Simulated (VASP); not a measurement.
# As in VASP: single point with PBE+D3(BJ)

Aim: the single point of As with PBE+D3(BJ).

Everything below comes from runs of VASP 6.6.1. Logs are shortened: lines on timing, memory, paths and dates and some standing lists are left out, and cuts for length are marked.

## 1. The cell of the first run

The cell holds a slab with vacuum, 2 atoms: a = 3.556 Å, b = 3.556 Å, c = 22.060 Å, α = 90.00°, β = 90.00°, γ = 120.00°.

## 2. Single point, PBE+D3(BJ)

INCAR

```
PREC = Accurate
ENCUT = 400
EDIFF = 1E-6
ISMEAR = 0
SIGMA = 0.04
LREAL = False
LASPH = True
NELM = 120
ALGO = Normal
ISIF = 2
LWAVE = False
LCHARG = False
LDIPOL = True
IDIPOL = 3
DIPOL = 0.5 0.5 0.621
GGA = PE
IVDW = 12
NBANDS = 12
GGA_COMPAT = False
NELMDL = -8
```

KPOINTS

```
regular mesh
0
Gamma
  12 12 1
```

POSCAR

```
As
1.0
    3.5561755675      0.0000000000      0.0000000000
   -1.7780877838      3.0797383818      0.0000000000
    0.0000000000      0.0000000000     22.0600000000
As
2
Direct
    0.0000000000      0.0000000000      0.5893266350
    0.6666666667      0.3333333333      0.6528129993
```

Potentials or basis: VASP PAW PBE potentials, release 64 (As).

Started as:

```
cat potpaw_PBE.64/As/POTCAR > POTCAR
mpirun -np 1 vasp_std > vasp.out
```

OUTCAR:

```text
PREC = Accurate
   ENCUT = 400
   EDIFF = 1E-6
   ISMEAR = 0
   LREAL = False
   LASPH = True
   NELM = 120
   ISIF = 2
   GGA = PE
   IVDW = 12
   NELMDL = -8
 IVDW          = 12

 ion  position               nearest neighbor table
   1  0.000  0.000  0.589-   2 2.49   2 2.49   2 2.49
   2  0.667  0.333  0.653-   1 2.49   1 2.49   1 2.49

  LATTYP: Found a hexagonal cell.
 ALAT       =     3.5561755675
 C/A-ratio  =     6.2032932799

  Lattice vectors:

 A1 = (   3.5561755675,   0.0000000000,   0.0000000000)
 A2 = (  -1.7780877838,   3.0797383818,   0.0000000000)
 A3 = (   0.0000000000,   0.0000000000,  22.0600000000)

Analysis of symmetry for initial positions (statically):
=====================================================================
 Subroutine PRICEL returns:
 Original cell was already a primitive cell.

 Routine SETGRP: Setting up the symmetry group for a
 hexagonal supercell.

 Subroutine GETGRP returns: Found 12 space group operations
 (whereof  6 operations were pure point group operations)
 out of a pool of 24 trial point group operations.

The static configuration has the point symmetry C_3v.
 The point group associated with its full space group is D_3d.

Analysis of symmetry for dynamics (positions and initial velocities):
=====================================================================
 Subroutine PRICEL returns:
 Original cell was already a primitive cell.

 Routine SETGRP: Setting up the symmetry group for a
 hexagonal supercell.

 Subroutine GETGRP returns: Found 12 space group operations
 (whereof  6 operations were pure point group operations)
 out of a pool of 24 trial point group operations.

The dynamic configuration has the point symmetry C_3v.
 The point group associated with its full space group is D_3d.

 Subroutine INISYM returns: Found 12 space group operations
 (whereof  6 operations are pure point group operations),
 and found     1 'primitive' translations

----------------------------------------------------------------------------------------

                                     Primitive cell

  volume of cell :     241.6031

  direct lattice vectors                    reciprocal lattice vectors
     3.556175567  0.000000000  0.000000000     0.281200965  0.162351453  0.000000000
    -1.778087784  3.079738382  0.000000000     0.000000000  0.324702905  0.000000000
     0.000000000  0.000000000 22.060000000     0.000000000  0.000000000  0.045330916

  length of vectors
     3.556175567  3.556175568 22.060000000     0.324702905  0.324702905  0.045330916

  position of ions in fractional coordinates (direct lattice)
     0.000000000  0.000000000  0.589326635
     0.666666667  0.333333333  0.652812999

  ion indices of the primitive-cell ions
   primitive index   ion index
                 1           1
                 2           2

----------------------------------------------------------------------------------------

 KPOINTS: regular mesh

Automatic generation of k-mesh.
 Grid dimensions read from file:
 generate k-points for:   12   12    1

 Generating k-lattice:

  Cartesian coordinates                     Fractional coordinates (reciprocal lattice)
     0.023433414  0.013529288  0.000000000     0.083333333  0.000000000  0.000000000
     0.000000000  0.027058575  0.000000000     0.000000000  0.083333333  0.000000000
     0.000000000  0.000000000  0.045330916     0.000000000  0.000000000  1.000000000

  Length of vectors
     0.027058575  0.027058575  0.045330916

  Shift w.r.t. Gamma in fractional coordinates (k-lattice)
     0.000000000  0.000000000  0.000000000

 Subroutine IBZKPT returns following result:
 ===========================================

 Found     19 irreducible k-points:

 Following reciprocal coordinates:
            Coordinates               Weight
  0.000000  0.000000  0.000000      1.000000
  0.083333 -0.000000  0.000000      6.000000
  0.166667 -0.000000  0.000000      6.000000
  0.250000  0.000000  0.000000      6.000000
  0.333333 -0.000000  0.000000      6.000000
  0.416667  0.000000  0.000000      6.000000
[... 11 lines left out ...]
  0.333333  0.250000  0.000000     12.000000
  0.333333  0.333333  0.000000      2.000000
   k-points           NKPTS =     19   k-points in BZ     NKDIM =     19   number of bands    NBANDS=     12
   number of dos      NEDOS =    301   number of ions     NIONS =      2
   total plane-waves  NPLWV =  82944
   dimension x,y,z NGX =    24 NGY =   24 NGZ =  144
   dimension x,y,z NGXF=    48 NGYF=   48 NGZF=  288
   ions per type =               2
   NGX,Y,Z   is equivalent  to a cutoff of  11.22, 11.22, 10.85 a.u.
   NGXF,Y,Z  is equivalent  to a cutoff of  22.44, 22.44, 21.70 a.u.
 SYSTEM =  unknown system
   PREC   = accura    normal or accurate (medium, high low for compatibility)
   ISTART =      0    job   : 0-new  1-cont  2-samecut
   ICHARG =      2    charge: 1-file 2-atom 10-const
   ISPIN  =      1    spin polarized calculation?
   LNONCOLLINEAR =      F non collinear calculations
   LSORBIT =      F    spin-orbit coupling
   LASPH  =      T    aspherical Exc in radial PAW
   ENCUT  =  400.0 eV  29.40 Ry    5.42 a.u.   5.80  5.80 35.97*2*pi/ulx,y,z
   NELM   =    120;   NELMIN=  2; NELMDL= -8     # of ELM steps
   EDIFF  = 0.1E-05   stopping-criterion for ELM
   LREAL  =      F    real-space projection
[... 7 lines left out ...]
   TEBEG  =    0.0;   TEEND  =   0.0 temperature during run
   PSTRESS=    0.0 pullay stress
   NELECT =      10.0000    total number of electrons
   NUPDOWN=      -1.0000    fix difference up-down
   EMIN   =  10.00;   EMAX   =-10.00  energy-range for DOS
   EFERMI =   0.00;   METHOD = LEGACY
   ISMEAR =     0;   SIGMA  =   0.04  broadening in eV -4-tet -1-fermi 0-gaus
   EFERMI_NEDOS =   21; number of points for ismear=-14 and -15
   IALGO  =     38    algorithm
   IMIX   =      4    mixing-type and parameters
     AMIX     =   0.40;   BMIX     =  1.00
     AMIX_MAG =   1.60;   BMIX_MAG =  1.00
  volume/ion in A,a.u.               =     120.80       815.21
  Fermi-wavevector in a.u.,A,eV,Ry     =   0.566292  1.070137  4.363211  0.320687
  Thomas-Fermi vector in A             =   1.604627
   LORBIT       =      0    0 simple, 1 ext, 2 COOP (PROOUT), +10 PAW based schemes
   GGA     = PE    functional components
   LHFCALC =     F    Hartree Fock is set to
   AEXX    =    0.0000 exact exchange contribution
   IVDW    =    12    specifies the selected vdW correction
   LEPSILON=     F    determine dielectric tensor
   LRPA    =     F    only Hartree local field effects (RPA)
 non-spin polarized calculation
 Gauss-broadening in eV      SIGMA  =   0.04
  energy-cutoff  :      400.00
  volume of cell :      241.60
 maximum number of plane-waves:      4413
 NGX is ok and might be reduce to    24

 dipolmoment           0.000000      0.000000     -0.000001 electrons x Angstroem

 number of electron      10.0000002 magnetization

 dipolmoment           0.000000      0.000000      0.000001 electrons x Angstroem

 Free energy of the ion-electron system (eV)
  ---------------------------------------------------
  ext. energy  EPLUGINS =         0.00000000
  ---------------------------------------------------
  free energy    TOTEN  =        -9.32341037 eV

  energy without entropy =       -9.32341037  energy(sigma->0) =       -9.32341037

 E-fermi :  -3.2492     XC(G=0):  -2.3995

 val. band max:       -3.4913520495   @ k =   0.0000   0.0000   0.0000
 cond. band min:      -1.9793696057   @ k =   0.3333  -0.0000   0.0000
 fundamental gap:      1.5119824438
 Fermi energy:        -3.2492404230

 k-point     1 :       0.0000    0.0000    0.0000
  band No.  band energies     occupation
      1     -17.2719      2.00000
      2     -10.8380      2.00000
      3      -4.2617      2.00000
      4      -3.4914      2.00000
      5      -3.4914      2.00000
      6      -1.4161      0.00000
      7       0.0299      0.00000
      8       0.0299      0.00000
      9       1.2254      0.00000
     10       1.4626      0.00000
     11       2.0899      0.00000
     12       2.5389      0.00000

 k-point     2 :       0.0833   -0.0000    0.0000
  band No.  band energies     occupation
      1     -17.1761      2.00000
      2     -10.8158      2.00000
      3      -4.4188      2.00000
      4      -4.2109      2.00000
      5      -3.7102      2.00000
      6      -0.8243      0.00000
      7      -0.0646      0.00000
      8       0.2495      0.00000
      9       1.3715      0.00000
     10       1.5764      0.00000
     11       2.1991      0.00000
     12       2.6542      0.00000

 k-point     3 :       0.1667   -0.0000    0.0000
  band No.  band energies     occupation
      1     -16.8914      2.00000
      2     -10.7968      2.00000
      3      -5.8132      2.00000
      4      -4.1921      2.00000
      5      -4.0950      2.00000
      6      -1.2458      0.00000
      7       0.6498      0.00000
      8       0.6721      0.00000
      9       1.7220      0.00000
     10       1.9400      0.00000
     11       2.5200      0.00000
     12       2.9785      0.00000

 k-point     4 :       0.2500    0.0000    0.0000
  band No.  band energies     occupation
      1     -16.4278      2.00000
      2     -10.9497      2.00000
      3      -6.8945      2.00000
      4      -4.6989      2.00000
      5      -4.0671      2.00000
      6      -1.8329      0.00000
      7       0.8196      0.00000
      8       0.9629      0.00000
      9       2.0637      0.00000
     10       2.4685      0.00000
     11       3.0464      0.00000
     12       3.4605      0.00000

 k-point     5 :       0.3333   -0.0000    0.0000
  band No.  band energies     occupation
      1     -15.8114      2.00000
      2     -11.4893      2.00000
      3      -7.3396      2.00000
      4      -5.1090      2.00000
      5      -4.3831      2.00000
      6      -1.9794      0.00000
      7       0.2736      0.00000
      8       1.0461      0.00000
      9       2.7497      0.00000
     10       2.9558      0.00000
     11       3.6192      0.00000
     12       4.1802      0.00000
[... 153 lines left out ...]
      1     -14.4331      2.00000
      2     -12.8725      2.00000
      3      -7.4417      2.00000
      4      -6.1142      2.00000
      5      -5.2250      2.00000
      6      -0.9721      0.00000
      7       0.1653      0.00000
      8       0.6020      0.00000
      9       3.2117      0.00000
     10       5.1542      0.00000
     11       5.2754      0.00000
     12       5.5031      0.00000

 k-point    17 :       0.2500    0.2500    0.0000
  band No.  band energies     occupation
      1     -14.8939      2.00000
      2     -12.2906      2.00000
      3      -7.4145      2.00000
      4      -6.6293      2.00000
      5      -4.6812      2.00000
      6      -1.0063      0.00000
      7      -0.1003      0.00000
      8       1.4461      0.00000
      9       3.9733      0.00000
     10       3.9779      0.00000
     11       4.5805      0.00000
     12       4.9683      0.00000

 k-point    18 :       0.3333    0.2500    0.0000
  band No.  band energies     occupation
      1     -14.2279      2.00000
      2     -12.9616      2.00000
      3      -7.8416      2.00000
      4      -6.1272      2.00000
      5      -5.1880      2.00000
      6      -1.4121      0.00000
      7       0.5143      0.00000
      8       1.1681      0.00000
      9       4.2422      0.00000
     10       4.8084      0.00000
     11       5.0322      0.00000
     12       5.5797      0.00000

 k-point    19 :       0.3333    0.3333    0.0000
  band No.  band energies     occupation
      1     -13.5760      2.00000
      2     -13.5760      2.00000
      3      -8.0861      2.00000
      4      -5.6352      2.00000
      5      -5.6352      2.00000
      6      -1.6722      0.00000
      7       1.0185      0.00000
      8       1.0185      0.00000
      9       4.5167      0.00000
     10       5.5033      0.00000
     11       5.5033      0.00000
     12       6.2733      0.00000

------------------------ aborting loop because EDIFF is reached ----------------------------------------

 vacuum level on the upper side and lower side of the slab       (xc-potential included)        -0.015        -0.015

 Edisp (eV)   -0.42748

 E8    (eV) :    -0.1939

  FORCE on cell =-STRESS in cart. coord.  units (eV):
  Direction    XX          YY          ZZ          XY          YZ          ZX
  --------------------------------------------------------------------------------------
  -------------------------------------------------------------------------------------
  Total       0.27006     0.27006     0.15366    -0.00000     0.00000     0.00000
  in kB       1.79086     1.79086     1.01896    -0.00000     0.00000     0.00000
  external pressure =        1.53 kB  Pullay stress =        0.00 kB

 VOLUME and BASIS-vectors are now :
 -----------------------------------------------------------------------------
  energy-cutoff  :      400.00
  volume of cell :      241.60
      direct lattice vectors                 reciprocal lattice vectors
     3.556175567  0.000000000  0.000000000     0.281200965  0.162351453  0.000000000
    -1.778087784  3.079738382  0.000000000     0.000000000  0.324702905  0.000000000
     0.000000000  0.000000000 22.060000000     0.000000000  0.000000000  0.045330916

 POSITION                                       TOTAL-FORCE (eV/Angst)
 -----------------------------------------------------------------------------------
      0.00000      0.00000     13.00055         0.000000      0.000000     -0.115491
      1.77809      1.02658     14.40105        -0.000000      0.000000      0.115491
 -----------------------------------------------------------------------------------
    total drift:                               -0.000000      0.000000      0.000014

  FREE ENERGIE OF THE ION-ELECTRON SYSTEM (eV)
  ---------------------------------------------------
  free  energy   TOTEN  =        -9.7508881124 eV

  energy  without entropy=       -9.7508881124  energy(sigma->0) =       -9.75088811

 vacuum level on the upper side and lower side of the slab         1.726         1.726
```

Run time: 83 s. Hardware: 1 thread of Intel Xeon 8481C, shared host; peak memory 0.27 GiB.

Results:

```
Free energy                : -9.7509 eV
Largest force              : 0.115 eV/Å
Band gap on the k mesh     : 1.51 eV (least direct gap 2.08 eV)
Dispersion energy per atom : -0.214 eV
```

Forces on the atoms (eV/Å):
```
As   0.000  0.000 -0.115
As   0.000  0.000  0.115
```

Levels at points of the mesh, in eV from the valence-band top:
```csv
k point,band 1,band 2,band 3,band 4,band 5,band 6,band 7,band 8,band 9,band 10
"(0.00, 0.00, 0.00)",-13.78,-7.35,-0.77,0.00,0.00,2.08,3.52,3.52,4.72,4.95
"(0.50, 0.00, 0.00)",-11.24,-9.26,-3.60,-1.97,-1.75,1.91,2.99,4.50,6.13,8.26
```
